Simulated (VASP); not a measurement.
A run of VASP 6.6.1:

The input INCAR:

```
  PREC = Accurate
  ENCUT = 520
  EDIFF = 1E-6
  ISMEAR = 0
  SIGMA = 0.15
  LREAL = False
  LASPH = True
  NELM = 60
  ALGO = Fast
  ISIF = 2
  LWAVE = False
  LCHARG = True
  GGA = CA
  LELF = True
  LVHAR = True
  NBANDS = 32
```

KPOINTS

```
Automatic mesh
0
Gamma
  12 12 12
```

File POSCAR:

```
Ti3Zn
1.0
    4.0141378799     -0.1057436253     -0.1057436253
   -0.1057436253      4.0141378799     -0.1057436253
   -0.1057436253     -0.1057436253      4.0141378799
Ti Zn
3 1
Direct
    0.0000000000      0.5000000000      0.5000000000
    0.5000000000      0.0000000000      0.5000000000
    0.5000000000      0.5000000000      0.0000000000
    0.0000000000      0.0000000000      0.0000000000
```

Potentials or basis: VASP PAW LDA potentials, release 64 (Ti_sv, Zn).

Launch:

```sh
$ cat potpaw_LDA.64/Ti_sv/POTCAR potpaw_LDA.64/Zn/POTCAR > POTCAR
$ mpirun -np 1 vasp_std > vasp.out
```

Hardware: 1 thread of Intel(R) Xeon(R) 6975P-C (Granite Rapids) (shared host).

Q: How long does it take, and how much memory?

A: It took 7.1 min on 1 thread of Intel(R) Xeon(R) 6975P-C (Granite Rapids), with other jobs on the host, peak memory 0.4 GiB. Counts: scf iterations 35, k points 189.
